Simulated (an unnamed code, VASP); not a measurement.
## Two plane-wave programs on P

```xyz
4
Lattice="1.6582 -5.2420 0.0000 1.6582 5.2420 0.0000 0.0000 0.0000 4.3793" Properties=species:S:1:pos:R:3 pbc="T T T"
P     1.6582   -4.1684    0.3494
P     1.6582   -1.0736    2.5391
P     1.6582    4.1684    4.0299
P     1.6582    1.0736    1.8402
```

Alike in both runs: functional PBE; dispersion D3(BJ); k mesh 14 × 14 × 10; occupations gaussian, width 0.1 eV; no spin polarisation.

The unnamed code relaxed the structure, and its values are those at the end. VASP's run is a single point on that final structure, the one shown.

```csv
,VASP,unnamed code
version,VASP 6.6.1,unnamed code
potentials or method,"VASP PAW PBE potentials, release 64 (P)","scalar-relativistic, plane waves, PAW"
plane-wave cutoff (eV),520,420
valence electrons in the cell,20,20
```

|  | VASP | unnamed code | unnamed code less VASP |
| --- | --- | --- | --- |
| gap on the k mesh at the Fermi level (eV) | none | none | - |
| pressure (GPa) | -2.1 | -1.7 | +0.33 |
| rms of the force components (eV/Å) | 0.032 | 0.001 | -0.0309 |

A gap of «none» marks a metal or a gap that the smearing closes. The unnamed code's warnings: stress scf threshold loose.

Cost of the runs:

|  | unnamed code | VASP |
| --- | --- | --- |
| wall time | 37 s | not given |
| run on | 2 threads | 1 core |
| processor | Arm Neoverse V1 | Intel Xeon 8259CL |
| launch command | `dft run input.yaml --threads 2 --pin off --max-ram 5120MiB --backend cpu --events-out ev --progress --plain --runs-dir out` | `mpirun -np 1 vasp_std > vasp.out` |

Each run was timed once on a host shared with other jobs, which can slow it. The unnamed code's time covers its whole relaxation, of 4 steps. The unnamed code was a development build. These times show the scale of the cost.
